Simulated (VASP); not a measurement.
# InAs (F-43m) in VASP: a series of runs

Runs on InAs. Level: PBEsol. Tasks: single point.

Program: VASP 6.6.1. These are calculated values, not measurements. Logs are shortened: lines on timing, memory, paths and dates and some standing lists are left out, and cuts for length are marked.

## Step 1: The cell of the first run

It takes space group F-43m (No. 216, cubic). Conventional cell: a = 6.087 Å, b = 6.087 Å, c = 6.087 Å, α = 90.00°, β = 90.00°, γ = 90.00°. Within 3.5 Å of In (site symmetry -43m) lie 4 As at 2.64 Å. Within 3.5 Å of As (site symmetry -43m) lie 4 In at 2.64 Å.

## Step 2: Single point, PBEsol

INCAR

```
SYSTEM = InAs
ALGO     = Normal         ! electronic algorithm
EDIFF    = 1E-6           ! SCF threshold, eV
ENCUT    = 500            ! plane-wave cutoff, eV
GGA      = PS             ! functional
GGA_COMPAT= .False.      
ISIF     = 2              ! what is computed and relaxed
ISMEAR   = 0              ! smearing method
LASPH    = .True.         ! aspherical terms in the spheres
LCHARG   = .False.        ! write CHGCAR
LREAL    = .False.        ! projectors in reciprocal space
LWAVE    = .False.        ! write WAVECAR
NBANDS   = 16             ! bands
NELM     = 120            ! most SCF steps
PREC     = Accurate       ! precision mode
SIGMA    = 0.1            ! smearing width, eV
```

KPOINTS

```
k-points
0
Gamma
  12 12 12
  0 0 0
```

POSCAR

```
InAs
1.0
    0.0000000000      3.0437484612      3.0437484612
    3.0437484612      0.0000000000      3.0437484612
    3.0437484612      3.0437484612      0.0000000000
In As
1 1
Direct
    0.0000000000      0.0000000000      0.0000000000
    0.2500000000      0.2500000000      0.2500000000
```

Potentials or basis: VASP PAW PBE potentials, release 64 (In_d, As).

Run with:

```console
> cat potpaw_PBE.64/In_d/POTCAR potpaw_PBE.64/As/POTCAR > POTCAR
> mpirun -np 1 vasp_std > vasp.out
```

OUTCAR:

```text
SYSTEM = InAs
   EDIFF = 1E-6
   ENCUT = 500
   GGA = PS
   ISIF = 2
   ISMEAR = 0
   LASPH = .True.
   LREAL = .False.
   NELM = 120
   PREC = Accurate

 ion  position               nearest neighbor table
   1  0.000  0.000  0.000-   2 2.64   2 2.64   2 2.64   2 2.64
   2  0.250  0.250  0.250-   1 2.64   1 2.64   1 2.64   1 2.64

  LATTYP: Found a face centered cubic cell.
 ALAT       =     6.0874969224

  Lattice vectors:

 A1 = (   0.0000000000,   3.0437484612,   3.0437484612)
 A2 = (   3.0437484612,   0.0000000000,   3.0437484612)
 A3 = (   3.0437484612,   3.0437484612,   0.0000000000)

Analysis of symmetry for initial positions (statically):
=====================================================================
 Subroutine PRICEL returns:
 Original cell was already a primitive cell.

 Routine SETGRP: Setting up the symmetry group for a
 face centered cubic supercell.

 Subroutine GETGRP returns: Found 24 space group operations
 (whereof 24 operations were pure point group operations)
 out of a pool of 48 trial point group operations.

The static configuration has the point symmetry T_d .

Analysis of symmetry for dynamics (positions and initial velocities):
=====================================================================
 Subroutine PRICEL returns:
 Original cell was already a primitive cell.

 Routine SETGRP: Setting up the symmetry group for a
 face centered cubic supercell.

 Subroutine GETGRP returns: Found 24 space group operations
 (whereof 24 operations were pure point group operations)
 out of a pool of 48 trial point group operations.

The dynamic configuration has the point symmetry T_d .

 Subroutine INISYM returns: Found 24 space group operations
 (whereof 24 operations are pure point group operations),
 and found     1 'primitive' translations

----------------------------------------------------------------------------------------

                                     Primitive cell

  volume of cell :      56.3970

  direct lattice vectors                    reciprocal lattice vectors
     0.000000000  3.043748461  3.043748461    -0.164271130  0.164271130  0.164271130
     3.043748461  0.000000000  3.043748461     0.164271130 -0.164271130  0.164271130
     3.043748461  3.043748461  0.000000000     0.164271130  0.164271130 -0.164271130

  length of vectors
     4.304510354  4.304510354  4.304510354     0.284525944  0.284525944  0.284525944

  position of ions in fractional coordinates (direct lattice)
     0.000000000  0.000000000  0.000000000
     0.250000000  0.250000000  0.250000000

  ion indices of the primitive-cell ions
   primitive index   ion index
                 1           1
                 2           2

----------------------------------------------------------------------------------------

 KPOINTS: k-points

Automatic generation of k-mesh.
 Grid dimensions read from file:
 generate k-points for:   12   12   12

 Generating k-lattice:

  Cartesian coordinates                     Fractional coordinates (reciprocal lattice)
    -0.013689261  0.013689261  0.013689261     0.083333333  0.000000000  0.000000000
     0.013689261 -0.013689261  0.013689261     0.000000000  0.083333333  0.000000000
     0.013689261  0.013689261 -0.013689261     0.000000000  0.000000000  0.083333333

  Length of vectors
     0.023710495  0.023710495  0.023710495

  Shift w.r.t. Gamma in fractional coordinates (k-lattice)
     0.000000000  0.000000000  0.000000000

 Subroutine IBZKPT returns following result:
 ===========================================

 Found     72 irreducible k-points:

 Following reciprocal coordinates:
            Coordinates               Weight
  0.000000  0.000000  0.000000      1.000000
  0.083333  0.000000  0.000000      8.000000
  0.166667  0.000000  0.000000      8.000000
  0.250000  0.000000  0.000000      8.000000
  0.333333  0.000000  0.000000      8.000000
  0.416667  0.000000  0.000000      8.000000
[... 16 lines left out ...]
  0.500000  0.166667  0.000000     24.000000
 -0.416667  0.166667  0.000000     24.000000
 [... further k-points ...]
   k-points           NKPTS =     72   k-points in BZ     NKDIM =     72   number of bands    NBANDS=     16
   number of dos      NEDOS =    301   number of ions     NIONS =      2
   total plane-waves  NPLWV =  32768
   dimension x,y,z NGX =    32 NGY =   32 NGZ =   32
   dimension x,y,z NGXF=    64 NGYF=   64 NGZF=   64
   ions per type =               1   1
   NGX,Y,Z   is equivalent  to a cutoff of  12.36, 12.36, 12.36 a.u.
   NGXF,Y,Z  is equivalent  to a cutoff of  24.72, 24.72, 24.72 a.u.
 SYSTEM =  InAs
   PREC   = accura    normal or accurate (medium, high low for compatibility)
   ISTART =      0    job   : 0-new  1-cont  2-samecut
   ICHARG =      2    charge: 1-file 2-atom 10-const
   ISPIN  =      1    spin polarized calculation?
   LNONCOLLINEAR =      F non collinear calculations
   LSORBIT =      F    spin-orbit coupling
   LASPH  =      T    aspherical Exc in radial PAW
   ENCUT  =  500.0 eV  36.75 Ry    6.06 a.u.   7.85  7.85  7.85*2*pi/ulx,y,z
   NELM   =    120;   NELMIN=  2; NELMDL= -5     # of ELM steps
   EDIFF  = 0.1E-05   stopping-criterion for ELM
   LREAL  =      F    real-space projection
   EDIFFG = 0.1E-04   stopping-criterion for IOM
   NSW    =      0    number of steps for IOM
   IBRION =     -1    ionic relax: 0-MD 1-quasi-New 2-CG
   NFREE  =      0    steps in history (QN), initial steepest desc. (CG)
   ISIF   =      2    stress and relaxation
   ISYM   =      2    0-nonsym 1-usesym 2-fastsym
   POTIM  = 0.5000    time-step for ionic-motion
   TEBEG  =    0.0;   TEEND  =   0.0 temperature during run
   PSTRESS=    0.0 pullay stress
   NELECT =      18.0000    total number of electrons
   NUPDOWN=      -1.0000    fix difference up-down
   EMIN   =  10.00;   EMAX   =-10.00  energy-range for DOS
   EFERMI =   0.00;   METHOD = LEGACY
   ISMEAR =     0;   SIGMA  =   0.10  broadening in eV -4-tet -1-fermi 0-gaus
   EFERMI_NEDOS =   21; number of points for ismear=-14 and -15
   IALGO  =     38    algorithm
   IMIX   =      4    mixing-type and parameters
     AMIX     =   0.40;   BMIX     =  1.00
     AMIX_MAG =   1.60;   BMIX_MAG =  1.00
  volume/ion in A,a.u.               =      28.20       190.29
  Fermi-wavevector in a.u.,A,eV,Ry     =   1.118786  2.114198 17.030160  1.251681
  Thomas-Fermi vector in A             =   2.255420
   LORBIT       =      0    0 simple, 1 ext, 2 COOP (PROOUT), +10 PAW based schemes
   GGA     = PS    functional components
   LHFCALC =     F    Hartree Fock is set to
   AEXX    =    0.0000 exact exchange contribution
   IVDW    =     0    specifies the selected vdW correction
   LEPSILON=     F    determine dielectric tensor
   LRPA    =     F    only Hartree local field effects (RPA)
 non-spin polarized calculation
 Gauss-broadening in eV      SIGMA  =   0.10
  energy-cutoff  :      500.00
  volume of cell :       56.40
 maximum number of plane-waves:      1459
   NGX = 15   NGY = 15   NGZ = 15

 number of electron      17.9999992 magnetization

 Free energy of the ion-electron system (eV)
  ---------------------------------------------------
  ext. energy  EPLUGINS =         0.00000000
  ---------------------------------------------------
  free energy    TOTEN  =        -8.49065489 eV

  energy without entropy =       -8.49050194  energy(sigma->0) =       -8.49057841

 E-fermi :   4.2324     XC(G=0):  -9.1974

 val. band max:        4.1719415916   @ k =   0.0000   0.0000   0.0000
 cond. band min:       4.8863382841   @ k =   0.0833   0.0000   0.0000
 fundamental gap:      0.7143966925
 Fermi energy:         4.2323910878

 k-point     1 :       0.0000    0.0000    0.0000
  band No.  band energies     occupation
      1     -10.1195      2.00000
      2     -10.1195      2.00000
      3     -10.1195      2.00000
      4      -9.9997      2.00000
      5      -9.9997      2.00000
      6      -7.5901      2.00000
[... 8 lines left out ...]
     15      13.7860      0.00000
     16      13.7860      0.00000

 k-point     2 :       0.0833    0.0000    0.0000
  band No.  band energies     occupation
      1     -10.1283      2.00000
      2     -10.1169      2.00000
      3     -10.1169      2.00000
      4      -9.9997      2.00000
      5      -9.9997      2.00000
      6      -7.5195      2.00000
[... 8 lines left out ...]
     15      13.1904      0.00000
     16      13.1904      0.00000

 k-point     3 :       0.1667    0.0000    0.0000
  band No.  band energies     occupation
      1     -10.1516      2.00000
      2     -10.1102      2.00000
      3     -10.1102      2.00000
      4      -9.9996      2.00000
      5      -9.9996      2.00000
      6      -7.3154      2.00000
[... 8 lines left out ...]
     15      12.6844      0.00000
     16      12.6844      0.00000

 k-point     4 :       0.2500    0.0000    0.0000
  band No.  band energies     occupation
      1     -10.1818      2.00000
      2     -10.1019      2.00000
      3     -10.1019      2.00000
      4      -9.9985      2.00000
      5      -9.9985      2.00000
      6      -7.0032      2.00000
[... 8 lines left out ...]
     15      12.6447      0.00000
     16      12.6447      0.00000

 k-point     5 :       0.3333    0.0000    0.0000
  band No.  band energies     occupation
      1     -10.2104      2.00000
      2     -10.0950      2.00000
      3     -10.0950      2.00000
      4      -9.9960      2.00000
      5      -9.9960      2.00000
      6      -6.6340      2.00000
[... 8 lines left out ...]
     15      13.1493      0.00000
     16      13.1493      0.00000

 k-point     6 :       0.4167    0.0000    0.0000
  band No.  band energies     occupation
      1     -10.2304      2.00000
      2     -10.0908      2.00000
      3     -10.0908      2.00000
      4      -9.9932      2.00000
      5      -9.9932      2.00000
      6      -6.3054      2.00000
[... 8 lines left out ...]
     15      14.0578      0.00000
     16      14.0578      0.00000
[... 267 lines left out ...]
 k-point    21 :       0.3333    0.1667    0.0000
  band No.  band energies     occupation
      1     -10.2175      2.00000
      2     -10.0873      2.00000
      3     -10.0835      2.00000
      4     -10.0110      2.00000
      5      -9.9897      2.00000
      6      -6.6716      2.00000
[... 8 lines left out ...]
     15      14.0563      0.00000
     16      14.2132      0.00000

 k-point    22 :       0.4167    0.1667    0.0000
  band No.  band energies     occupation
      1     -10.2361      2.00000
      2     -10.0841      2.00000
      3     -10.0783      2.00000
      4     -10.0084      2.00000
      5      -9.9886      2.00000
      6      -6.3240      2.00000
[... 8 lines left out ...]
     15      14.1114      0.00000
     16      14.8405      0.00000

 k-point    23 :       0.5000    0.1667    0.0000
  band No.  band energies     occupation
      1     -10.2463      2.00000
      2     -10.0831      2.00000
      3     -10.0766      2.00000
      4     -10.0037      2.00000
      5      -9.9899      2.00000
      6      -6.0623      2.00000
[... 8 lines left out ...]
     15      14.3966      0.00000
     16      14.9086      0.00000

 k-point    24 :      -0.4167    0.1667    0.0000
  band No.  band energies     occupation
      1     -10.2461      2.00000
      2     -10.0835      2.00000
      3     -10.0780      2.00000
      4      -9.9990      2.00000
      5      -9.9938      2.00000
      6      -6.0214      2.00000
[... 8 lines left out ...]
     15      13.7508      0.00000
     16      14.1274      0.00000

 [... further k-points ...]

------------------------ aborting loop because EDIFF is reached ----------------------------------------

  FORCE on cell =-STRESS in cart. coord.  units (eV):
  Direction    XX          YY          ZZ          XY          YZ          ZX
  --------------------------------------------------------------------------------------
  -------------------------------------------------------------------------------------
  Total        0.0261196      0.0261196      0.0261196      0.0000000      0.0000000      0.0000000
  in kB        0.7420299      0.7420299      0.7420299      0.0000000      0.0000000      0.0000000
  external PRESSURE =       0.7420299 kB  Pullay stress =       0.0000000 kB

 VOLUME and BASIS-vectors are now :
 -----------------------------------------------------------------------------
  energy-cutoff  :      500.00
  volume of cell :       56.40
      direct lattice vectors                 reciprocal lattice vectors
     0.000000000  3.043748461  3.043748461    -0.164271130  0.164271130  0.164271130
     3.043748461  0.000000000  3.043748461     0.164271130 -0.164271130  0.164271130
     3.043748461  3.043748461  0.000000000     0.164271130  0.164271130 -0.164271130

 POSITION                                       TOTAL-FORCE (eV/Angst)
 -----------------------------------------------------------------------------------
      0.00000      0.00000      0.00000         0.000000      0.000000     -0.000000
      1.52187      1.52187      1.52187        -0.000000     -0.000000      0.000000
 -----------------------------------------------------------------------------------
    total drift:                               -0.000000     -0.000000     -0.000000

  FREE ENERGIE OF THE ION-ELECTRON SYSTEM (eV)
  ---------------------------------------------------
  free  energy   TOTEN  =        -8.4906548910 eV

  energy  without entropy=       -8.4905019379  energy(sigma->0) =       -8.49057841
```

Wall time 31 s (1 thread of Intel Xeon (Emerald Rapids), shared host); peak memory 0.21 GiB.

Results:

```
Free energy            : -8.4907 eV
Pressure               : 0.1 GPa
Band gap on the k mesh : zero (filled and empty bands touch)
```

Levels at points of the mesh, in eV from the Fermi level:
```csv
k point,band 6,band 7,band 8,band 9,band 10,band 11,band 12,band 13
"(0.00, 0.00, 0.00)",-11.82,-0.44,-0.06,-0.06,-0.06,3.79,3.79,3.79
"(0.50, 0.00, 0.00)",-10.40,-5.77,-1.03,-1.03,0.77,4.55,4.55,6.63
"(0.50, 0.50, 0.00)",-9.87,-5.86,-2.34,-2.34,1.41,1.92,8.89,9.02
```

Caveat: semilocal functionals underestimate gaps, and a narrow one can read as zero; the PAW data sets were made with another functional, which shifts forces and pressure a little; spin-orbit coupling is left out, which moves the levels of the heavy elements.

## Step 3: Single point, PBEsol

This run uses another cell than the first one, of 28.37 Å³/atom.

INCAR

```
ALGO     = Normal         # electronic algorithm
EDIFF    = 1E-6           # SCF threshold, eV
ENCUT    = 500            # plane-wave cutoff, eV
GGA      = PS             # functional
GGA_COMPAT= False        
ISIF     = 2              # what is computed and relaxed
ISMEAR   = 0              # smearing method
LASPH    = True           # aspherical terms in the spheres
LCHARG   = True           # write CHGCAR
LELF     = True           # ELF
LREAL    = False          # projectors in reciprocal space
LVHAR    = True         
LWAVE    = False          # write WAVECAR
NBANDS   = 16             # bands
NELM     = 120            # most SCF steps
PREC     = Accurate       # precision mode
SIGMA    = 0.1            # smearing width, eV
```

KPOINTS

```
k-points
0
Gamma
  6 6 6
```

POSCAR

```
InAs
1.0
    0.0000000000      3.0500000000      3.0500000000
    3.0500000000      0.0000000000      3.0500000000
    3.0500000000      3.0500000000      0.0000000000
In As
1 1
Direct
    0.0000000000      0.0000000000      0.0000000000
    0.2500000000      0.2500000000      0.2500000000
```

Potentials or basis: VASP PAW PBE potentials, release 64 (In_d, As).

Run with:

```console
> cat potpaw_PBE.64/In_d/POTCAR potpaw_PBE.64/As/POTCAR > POTCAR
> mpirun -np 1 vasp_std > vasp.out
```

It took 14 s on 1 thread of Intel Xeon (Emerald Rapids), shared host; peak memory 0.18 GiB.

Results (log left out):

* Free energy: -8.4716 eV
* Pressure: -0.2 GPa
* Band gap on the k mesh: zero (filled and empty bands touch)

Levels at points of the mesh, in eV from the Fermi level:
| k point | band 7 | band 8 | band 9 | band 10 | band 11 | band 12 |
| --- | --- | --- | --- | --- | --- | --- |
| (0.00, 0.00, 0.00) | -0.45 | -0.03 | -0.03 | -0.03 | 3.81 | 3.81 |
| (0.50, 0.00, 0.00) | -5.72 | -0.99 | -0.99 | 0.78 | 4.57 | 4.57 |
| (0.50, 0.50, 0.00) | -5.81 | -2.29 | -2.29 | 1.45 | 1.94 | 8.88 |

Caveat: semilocal functionals underestimate gaps, and a narrow one can read as zero; the PAW data sets were made with another functional, which shifts forces and pressure a little; spin-orbit coupling is left out, which moves the levels of the heavy elements.

## Step 4: Single point, PBEsol

INCAR

```
ALGO = Normal
EDIFF = 1E-6
ENCUT = 500
GGA = PS
GGA_COMPAT = F
ISIF = 2
ISMEAR = 0
LASPH = T
LCHARG = F
LREAL = F
LWAVE = F
NBANDS = 16
NELM = 120
PREC = Accurate
SIGMA = 0.1
```

KPOINTS

```
k-points
0
Gamma
  12 12 12
```

POSCAR

```
InAs
1.0
    0.0000000000      3.0437484612      3.0437484612
    3.0437484612      0.0000000000      3.0437484612
    3.0437484612      3.0437484612      0.0000000000
In As
1 1
Direct
    0.0000000000      0.0000000000      0.0000000000
    0.2500000000      0.2500000000      0.2500000000
```

Run with:

```console
> cat potpaw_PBE.64/In_d/POTCAR potpaw_PBE.64/As/POTCAR > POTCAR
> mpirun -np 1 vasp_std > vasp.out
```

It took 30 s on 1 thread of Intel Xeon 8481C, shared host; peak memory 0.22 GiB.

It converged, with:

```
Free energy            : -8.4907 eV
Pressure               : 0.1 GPa
Band gap on the k mesh : zero (filled and empty bands touch)
```

Levels at points of the mesh, in eV from the Fermi level:
| k point | band 7 | band 8 | band 9 | band 10 | band 11 | band 12 |
| --- | --- | --- | --- | --- | --- | --- |
| (0.00, 0.00, 0.00) | -0.44 | -0.06 | -0.06 | -0.06 | 3.79 | 3.79 |
| (0.50, 0.00, 0.00) | -5.77 | -1.03 | -1.03 | 0.77 | 4.55 | 4.55 |
| (0.50, 0.50, 0.00) | -5.86 | -2.34 | -2.34 | 1.41 | 1.92 | 8.89 |

Caveat: semilocal functionals underestimate gaps, and a narrow one can read as zero; the PAW data sets were made with another functional, which shifts forces and pressure a little; spin-orbit coupling is left out, which moves the levels of the heavy elements.

The gap in the log of VASP goes by the Fermi energy; the results here count the filled bands.